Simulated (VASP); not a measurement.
# Si (Fd-3m) in VASP: further runs

The runs below take Si through single point, with r2SCAN.

Program: VASP 6.6.1. These are calculated values, not measurements. Logs are shortened: lines on timing, memory, paths and dates and some standing lists are left out, and cuts for length are marked.

### Step 1. The cell of the first run

The structure is cubic, space group Fd-3m (No. 227). The conventional cell has a = 5.551 Å, b = 5.551 Å, c = 5.551 Å, α = 90.00°, β = 90.00°, γ = 90.00°. Within 3.2 Å of Si (site symmetry -43m) lie 4 Si at 2.40 Å.

### Step 2. Single point, r2SCAN (volume scaled by 1.06)

File POSCAR:

```
Si
1.0
    0.0000000000      2.7754839776      2.7754839776
    2.7754839776      0.0000000000      2.7754839776
    2.7754839776      2.7754839776      0.0000000000
Si
2
Direct
    0.7500000000      0.7500000000      0.7500000000
    0.5000000000      0.5000000000      0.5000000000
```

File INCAR.step1:

```
PREC = Accurate
ENCUT = 520
ISMEAR = 0
SIGMA = 0.02
LREAL = False
LASPH = True
NELM = 80
NBANDS = 11
GGA = PE
ALGO = Normal
EDIFF = 1E-4
LWAVE = True
LCHARG = False
```

File INCAR.step2:

```
PREC = Accurate
ENCUT = 520
EDIFF = 1E-6
ISMEAR = 0
SIGMA = 0.02
LREAL = False
LASPH = True
NELM = 80
ALGO = Normal
ISIF = 2
LWAVE = False
LCHARG = False
METAGGA = R2SCAN
LMIXTAU = True
NBANDS = 11
ISTART = 1
```

File KPOINTS:

```
regular mesh
0
Gamma
  10 10 10
```

Potentials or basis: VASP PAW PBE potentials, release 64 (Si).

On the command line:

```bash
$ cat potpaw_PBE.64/Si/POTCAR > POTCAR
$ cp INCAR.step1 INCAR
$ mpirun -np 1 vasp_std > vasp.out
$ cp INCAR.step2 INCAR
$ mpirun -np 1 vasp_std > vasp.out
```

OUTCAR:

```text
PREC = Accurate
   ENCUT = 520
   EDIFF = 1E-6
   ISMEAR = 0
   LREAL = False
   LASPH = True
   NELM = 80
   ISIF = 2
   METAGGA = R2SCAN
   ISTART = 1

 ion  position               nearest neighbor table
   1  0.750  0.750  0.750-   2 2.40   2 2.40   2 2.40   2 2.40
   2  0.500  0.500  0.500-   1 2.40   1 2.40   1 2.40   1 2.40

  LATTYP: Found a face centered cubic cell.
 ALAT       =     5.5509679552

  Lattice vectors:

 A1 = (   0.0000000000,   2.7754839776,   2.7754839776)
 A2 = (   2.7754839776,   0.0000000000,   2.7754839776)
 A3 = (   2.7754839776,   2.7754839776,   0.0000000000)

Analysis of symmetry for initial positions (statically):
=====================================================================
 Subroutine PRICEL returns:
 Original cell was already a primitive cell.

 Routine SETGRP: Setting up the symmetry group for a
 face centered cubic supercell.

 Subroutine GETGRP returns: Found 48 space group operations
 (whereof 24 operations were pure point group operations)
 out of a pool of 48 trial point group operations.

The static configuration has the point symmetry T_d .
 The point group associated with its full space group is O_h .

Analysis of symmetry for dynamics (positions and initial velocities):
=====================================================================
 Subroutine PRICEL returns:
 Original cell was already a primitive cell.

 Routine SETGRP: Setting up the symmetry group for a
 face centered cubic supercell.

 Subroutine GETGRP returns: Found 48 space group operations
 (whereof 24 operations were pure point group operations)
 out of a pool of 48 trial point group operations.

The dynamic configuration has the point symmetry T_d .
 The point group associated with its full space group is O_h .

 Subroutine INISYM returns: Found 48 space group operations
 (whereof 24 operations are pure point group operations),
 and found     1 'primitive' translations

----------------------------------------------------------------------------------------

                                     Primitive cell

  volume of cell :      42.7608

  direct lattice vectors                    reciprocal lattice vectors
     0.000000000  2.775483978  2.775483978    -0.180148761  0.180148761  0.180148761
     2.775483978  0.000000000  2.775483978     0.180148761 -0.180148761  0.180148761
     2.775483978  2.775483978  0.000000000     0.180148761  0.180148761 -0.180148761

  length of vectors
     3.925127083  3.925127083  3.925127083     0.312026807  0.312026807  0.312026807

  position of ions in fractional coordinates (direct lattice)
     0.750000000  0.750000000  0.750000000
     0.500000000  0.500000000  0.500000000

  ion indices of the primitive-cell ions
   primitive index   ion index
                 1           1
                 2           2

----------------------------------------------------------------------------------------

 KPOINTS: regular mesh

Automatic generation of k-mesh.
 Grid dimensions read from file:
 generate k-points for:   10   10   10

 Generating k-lattice:

  Cartesian coordinates                     Fractional coordinates (reciprocal lattice)
    -0.018014876  0.018014876  0.018014876     0.100000000  0.000000000  0.000000000
     0.018014876 -0.018014876  0.018014876     0.000000000  0.100000000  0.000000000
     0.018014876  0.018014876 -0.018014876     0.000000000  0.000000000  0.100000000

  Length of vectors
     0.031202681  0.031202681  0.031202681

  Shift w.r.t. Gamma in fractional coordinates (k-lattice)
     0.000000000  0.000000000  0.000000000

 Subroutine IBZKPT returns following result:
 ===========================================

 Found     47 irreducible k-points:

 Following reciprocal coordinates:
            Coordinates               Weight
  0.000000  0.000000  0.000000      1.000000
  0.100000  0.000000  0.000000      8.000000
  0.200000  0.000000  0.000000      8.000000
  0.300000  0.000000  0.000000      8.000000
  0.400000  0.000000  0.000000      8.000000
  0.500000  0.000000  0.000000      4.000000
[... 16 lines left out ...]
  0.300000  0.300000  0.000000      6.000000
  0.400000  0.300000  0.000000     24.000000
 [... further k-points ...]
   k-points           NKPTS =     47   k-points in BZ     NKDIM =     47   number of bands    NBANDS=     11
   number of dos      NEDOS =    301   number of ions     NIONS =      2
   total plane-waves  NPLWV =  27000
   dimension x,y,z NGX =    30 NGY =   30 NGZ =   30
   dimension x,y,z NGXF=    60 NGYF=   60 NGZF=   60
   ions per type =               2
   NGX,Y,Z   is equivalent  to a cutoff of  12.71, 12.71, 12.71 a.u.
   NGXF,Y,Z  is equivalent  to a cutoff of  25.41, 25.41, 25.41 a.u.
 SYSTEM =  unknown system
   PREC   = accura    normal or accurate (medium, high low for compatibility)
   ISTART =      1    job   : 0-new  1-cont  2-samecut
   ICHARG =      0    charge: 1-file 2-atom 10-const
   ISPIN  =      1    spin polarized calculation?
   LNONCOLLINEAR =      F non collinear calculations
   LSORBIT =      F    spin-orbit coupling
   LASPH  =      T    aspherical Exc in radial PAW
   ENCUT  =  520.0 eV  38.22 Ry    6.18 a.u.   7.30  7.30  7.30*2*pi/ulx,y,z
   NELM   =     80;   NELMIN=  2; NELMDL=  0     # of ELM steps
   EDIFF  = 0.1E-05   stopping-criterion for ELM
   LREAL  =      F    real-space projection
   EDIFFG = 0.1E-04   stopping-criterion for IOM
   NSW    =      0    number of steps for IOM
   IBRION =     -1    ionic relax: 0-MD 1-quasi-New 2-CG
   NFREE  =      0    steps in history (QN), initial steepest desc. (CG)
   ISIF   =      2    stress and relaxation
   ISYM   =      2    0-nonsym 1-usesym 2-fastsym
   POTIM  = 0.5000    time-step for ionic-motion
   TEBEG  =    0.0;   TEEND  =   0.0 temperature during run
   PSTRESS=    0.0 pullay stress
   NELECT =       8.0000    total number of electrons
   NUPDOWN=      -1.0000    fix difference up-down
   EMIN   =  10.00;   EMAX   =-10.00  energy-range for DOS
   EFERMI =   0.00;   METHOD = LEGACY
   ISMEAR =     0;   SIGMA  =   0.02  broadening in eV -4-tet -1-fermi 0-gaus
   EFERMI_NEDOS =   21; number of points for ismear=-14 and -15
   IALGO  =     38    algorithm
   IMIX   =      4    mixing-type and parameters
     AMIX     =   0.40;   BMIX     =  1.00
     AMIX_MAG =   1.60;   BMIX_MAG =  1.00
  volume/ion in A,a.u.               =      21.38       144.28
  Fermi-wavevector in a.u.,A,eV,Ry     =   0.936317  1.769382 11.928078  0.876689
  Thomas-Fermi vector in A             =   2.063314
   LORBIT       =      0    0 simple, 1 ext, 2 COOP (PROOUT), +10 PAW based schemes
   METAGGA = R2SCAN    functional components
   LHFCALC =     F    Hartree Fock is set to
   AEXX    =    0.0000 exact exchange contribution
   IVDW    =     0    specifies the selected vdW correction
   LEPSILON=     F    determine dielectric tensor
   LRPA    =     F    only Hartree local field effects (RPA)
 non-spin polarized calculation
 Gauss-broadening in eV      SIGMA  =   0.02
  energy-cutoff  :      520.00
  volume of cell :       42.76
 maximum number of plane-waves:      1179
 NGX is ok and might be reduce to    30
   NGX = 15   NGY = 15   NGZ = 15

 number of electron       8.0000000 magnetization

 Free energy of the ion-electron system (eV)
  ---------------------------------------------------
  ext. energy  EPLUGINS =         0.00000000
  ---------------------------------------------------
  free energy    TOTEN  =       -17.50681797 eV

  energy without entropy =      -17.50681797  energy(sigma->0) =      -17.50681797

 E-fermi :   5.2366     XC(G=0):  -9.5957

 val. band max:        5.0879885928   @ k =   0.0000   0.0000   0.0000
 cond. band min:       5.9703815485   @ k =   0.4000   0.4000   0.0000
 fundamental gap:      0.8823929557
 Fermi energy:         5.2366212106

 k-point     1 :       0.0000    0.0000    0.0000
  band No.  band energies     occupation
      1      -6.9835      2.00000
      2       5.0880      2.00000
      3       5.0880      2.00000
      4       5.0880      2.00000
      5       7.8133      0.00000
      6       7.8133      0.00000
      7       7.8133      0.00000
      8       8.2808      0.00000
      9      13.1817      0.00000
     10      13.1817      0.00000
     11      13.4894      0.00000

 k-point     2 :       0.1000    0.0000    0.0000
  band No.  band energies     occupation
      1      -6.8532      2.00000
      2       3.9281      2.00000
      3       4.8923      2.00000
      4       4.8923      2.00000
      5       7.7668      0.00000
      6       8.1030      0.00000
      7       8.1030      0.00000
      8       9.3041      0.00000
      9      12.8468      0.00000
     10      12.8468      0.00000
     11      14.0057      0.00000

 k-point     3 :       0.2000    0.0000    0.0000
  band No.  band energies     occupation
      1      -6.4692      2.00000
      2       2.0558      2.00000
      3       4.5099      2.00000
      4       4.5099      2.00000
      5       7.4024      0.00000
      6       8.6238      0.00000
      7       8.6238      0.00000
      8      11.1536      0.00000
      9      12.5476      0.00000
     10      12.5476      0.00000
     11      14.6894      0.00000

 k-point     4 :       0.3000    0.0000    0.0000
  band No.  band energies     occupation
      1      -5.8600      2.00000
      2       0.2693      2.00000
      3       4.1684      2.00000
      4       4.1684      2.00000
      5       7.0427      0.00000
      6       8.8403      0.00000
      7       8.8403      0.00000
      8      12.8850      0.00000
      9      13.0755      0.00000
     10      13.0755      0.00000
     11      14.4099      0.00000
[... 239 lines left out ...]
 k-point    22 :      -0.2000    0.2000    0.0000
  band No.  band energies     occupation
      1      -5.6446      2.00000
      2       0.5300      2.00000
      3       2.1645      2.00000
      4       4.2326      2.00000
      5       8.1368      0.00000
      6       9.2660      0.00000
      7       9.6148      0.00000
      8      11.0313      0.00000
      9      11.6333      0.00000
     10      16.0881      0.00000
     11      16.1663      0.00000

 k-point    23 :       0.3000    0.3000    0.0000
  band No.  band energies     occupation
      1      -5.4415      2.00000
      2       0.5503      2.00000
      3       2.8786      2.00000
      4       2.8786      2.00000
      5       6.2217      0.00000
      6       7.8377      0.00000
      7      11.9318      0.00000
      8      11.9318      0.00000
      9      14.2614      0.00000
     10      14.9484      0.00000
     11      17.8820      0.00000

 k-point    24 :       0.4000    0.3000    0.0000
  band No.  band energies     occupation
      1      -4.8330      2.00000
      2      -0.4597      2.00000
      3       2.2829      2.00000
      4       2.6715      2.00000
      5       6.4170      0.00000
      6       7.6544      0.00000
      7      12.2238      0.00000
      8      12.3889      0.00000
      9      15.9422      0.00000
     10      15.9553      0.00000
     11      17.5873      0.00000

 [... further k-points ...]
[... 5 lines left out ...]
  --------------------------------------------------------------------------------------
  -------------------------------------------------------------------------------------
  Total       -1.3867188     -1.3867188     -1.3867188      0.0000000     -0.0000000     -0.0000000
  in kB      -51.9580464    -51.9580464    -51.9580464      0.0000000     -0.0000000     -0.0000000
  external PRESSURE =     -51.9580464 kB  Pullay stress =       0.0000000 kB

 VOLUME and BASIS-vectors are now :
 -----------------------------------------------------------------------------
  energy-cutoff  :      520.00
  volume of cell :       42.76
      direct lattice vectors                 reciprocal lattice vectors
     0.000000000  2.775483978  2.775483978    -0.180148761  0.180148761  0.180148761
     2.775483978  0.000000000  2.775483978     0.180148761 -0.180148761  0.180148761
     2.775483978  2.775483978  0.000000000     0.180148761  0.180148761 -0.180148761

 POSITION                                       TOTAL-FORCE (eV/Angst)
 -----------------------------------------------------------------------------------
      4.16323      4.16323      4.16323        -0.000000      0.000000     -0.000000
      2.77548      2.77548      2.77548         0.000000      0.000000      0.000000
 -----------------------------------------------------------------------------------
    total drift:                                0.000000     -0.000000     -0.000000

  FREE ENERGIE OF THE ION-ELECTRON SYSTEM (eV)
  ---------------------------------------------------
  free  energy   TOTEN  =       -17.5068179661 eV

  energy  without entropy=      -17.5068179661  energy(sigma->0) =      -17.50681797
```

Wall time 58 s (1 thread of Intel Xeon Platinum 8375C at 2.90GHz (Ice Lake), shared host); peak memory 0.16 GiB.

Results:

```yaml
Free_energy: -17.5068 eV
Pressure: -5.2 GPa
Band_gap_on_the_k_mesh: 0.88 eV, indirect (least direct gap 2.73 eV)
```

Caveat: the PAW data sets were made with another functional, which shifts forces and pressure a little.

### Step 3. Single point, r2SCAN (volume scaled by 0.88)

File POSCAR:

```
Si
1.0
    0.0000000000      2.6085409576      2.6085409576
    2.6085409576      0.0000000000      2.6085409576
    2.6085409576      2.6085409576      0.0000000000
Si
2
Direct
    0.7500000000      0.7500000000      0.7500000000
    0.5000000000      0.5000000000      0.5000000000
```

File INCAR.step1:

```
SYSTEM = Si
PREC = Accurate
ENCUT = 520
ISMEAR = 0
SIGMA = 0.02
LREAL = .False.
LASPH = .True.
NELM = 100
NBANDS = 11
GGA = PE
ALGO = Normal
EDIFF = 1E-4
LWAVE = .True.
LCHARG = .False.
```

File INCAR.step2:

```
SYSTEM = Si
PREC = Accurate
ENCUT = 520
EDIFF = 1E-7
ISMEAR = 0
SIGMA = 0.02
LREAL = .False.
LASPH = .True.
NELM = 100
ALGO = Normal
ISIF = 2
LWAVE = .False.
LCHARG = .True.
METAGGA = R2SCAN
LMIXTAU = .True.
LELF = .True.
LVHAR = .True.
NBANDS = 11
ISTART = 1
```

File KPOINTS:

```
Automatic mesh
0
Gamma
  10 10 10
  0 0 0
```

Potentials or basis: VASP PAW PBE potentials, release 64 (Si).

On the command line:

```bash
$ cat potpaw_PBE.64/Si/POTCAR > POTCAR
$ cp INCAR.step1 INCAR
$ mpirun -np 1 vasp_std > vasp.out
$ cp INCAR.step2 INCAR
$ mpirun -np 1 vasp_std > vasp.out
```

Wall time 84 s (1 thread of Intel Xeon Platinum 8259CL at 2.50GHz (Skylake/Cascade Lake), shared host); peak memory 0.16 GiB.

It converged, with:

* Free energy: -17.3392 eV
* Pressure: 15.9 GPa
* Band gap on the k mesh: 0.56 eV, indirect (least direct gap 2.80 eV)

Levels at points of the mesh, in eV from the valence-band top:
```
           k point  band 1  band 2  band 3  band 4  band 5  band 6  band 7  band 8  band 9
(0.00, 0.00, 0.00)  -13.43    0.00    0.00    0.00    2.80    2.80    2.80    5.54    8.17
(0.50, 0.00, 0.00)  -10.65   -7.90   -1.38   -1.38    2.35    3.50    3.50    8.54   11.49
(0.50, 0.50, 0.00)   -8.59   -8.59   -3.36   -3.36    0.66    0.66   12.02   12.02   12.03
```

Caveat: the PAW data sets were made with another functional, which shifts forces and pressure a little. A k mesh can miss the band edges.

(Continued in part 2 of 2.)
